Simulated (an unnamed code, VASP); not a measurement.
# Na in VASP and in the unnamed code

Contents of INCAR:

```
PREC = Accurate ; ENCUT = 520
EDIFF = 1E-7 ; ISMEAR = 0
SIGMA = 0.15 ; LREAL = False
LASPH = True ; NELM = 100
ALGO = Normal ; ISIF = 2
LWAVE = False ; LCHARG = False
GGA = PS ; NBANDS = 10
```

File KPOINTS:

```
regular mesh
0
Gamma
  16 16 16
```

POSCAR

```
Na
1.0
   -2.0645625000      2.0645625000      2.0645625000
    2.0645625000     -2.0645625000      2.0645625000
    2.0645625000      2.0645625000     -2.0645625000
Na
1
Direct
    0.0000000000      0.0000000000      0.0000000000
```

Input for the unnamed code:

```yaml
crystal:
  lattice:
    - [-2.0645625, 2.0645625, 2.0645625]
    - [2.0645625, -2.0645625, 2.0645625]
    - [2.0645625, 2.0645625, -2.0645625]
  atoms:
    - { symbol: Na, position: [0.0, 0.0, 0.0] }
basis:
  ecutwfc: 420
kpoints:
  mp_grid: { grid: [16, 16, 16] }
hamiltonian:
  xc: pbesol
scf:
  occupations: { method: gaussian, width: 0.15 }
output:
  forces: true
  stress: true
  eigenvalues: true
```

Change from the starting cell: strain -0.025 along x and y, -0.025 along z, atoms carried along.

Alike in both runs: task single point; functional PBEsol; k mesh 16 × 16 × 16; occupations gaussian, width 0.15 eV; no spin polarisation.

|  | VASP | unnamed code |
| --- | --- | --- |
| version | VASP 6.6.1 | unnamed code |
| potentials or method | VASP PAW PBE potentials, release 64 (Na_pv) | scalar-relativistic, plane waves, PAW |
| plane-wave cutoff (eV) | 520 | 420 |
| valence electrons in the cell | 7 | 9 |

```tsv
	VASP	unnamed code	unnamed code less VASP
gap on the k mesh at the Fermi level (eV)	none	none	-
pressure (GPa)	0.3	0.3	0.00
```

VASP's potentials were made for PBE, not for PBEsol. A gap of «none» marks a metal or a gap that the smearing closes. VASP's potentials hold 7 valence electrons a cell and the unnamed code's 9, so a difference there can come from the potentials and not from the codes.
